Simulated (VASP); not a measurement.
In2SiS, 4 atoms in the cell. It takes space group P3m1 (No. 156, trigonal). The conventional cell has a = 4.411 Å, b = 4.411 Å, c = 6.941 Å, α = 90.00°, β = 90.00°, γ = 120.00°. Within 3.5 Å of In (site symmetry 3m) lie 3 Si at 2.62 Å and 1 In at 2.92 Å. In (site symmetry 3m) has 3 S at 2.79 Å and 1 In at 2.92 Å within 3.7 Å. Si (site symmetry 3m) has 1 S at 2.29 Å and 3 In at 2.62 Å within 3.0 Å. S (site symmetry 3m) has 1 Si at 2.29 Å and 3 In at 2.79 Å within 3.0 Å. The cell was generated, and may not be a known phase.

- Program: VASP 6.6.1
- Task: single point
- Functional: PBE
- Potentials or basis: VASP PAW PBE potentials, release 64 (In_d, Si, S)
- Cutoff: 500 eV
- k mesh: 4 × 4 × 3
- Occupations: gaussian, width 0.15 eV
- Spin: no spin polarisation
- Dipole correction: no
- Further INCAR settings: ALGO = Normal; EDIFF = 1e-06; NBANDS = 26

Potentials or basis: VASP PAW PBE potentials, release 64 (In_d, Si, S).

The run is started by

```sh
$ cat potpaw_PBE.64/In_d/POTCAR potpaw_PBE.64/Si/POTCAR potpaw_PBE.64/S/POTCAR > POTCAR
$ mpirun -np 1 vasp_std > vasp.out
```

Hardware: 1 thread of Intel(R) Xeon(R) Processor (Emerald Rapids), with other jobs on the host.

Q: Estimate the wall time of this run.

A: It took 40 s on 1 thread of Intel(R) Xeon(R) Processor (Emerald Rapids), on a shared host, peak memory 0.22 GiB. Counts: scf iterations 16, k points 9.
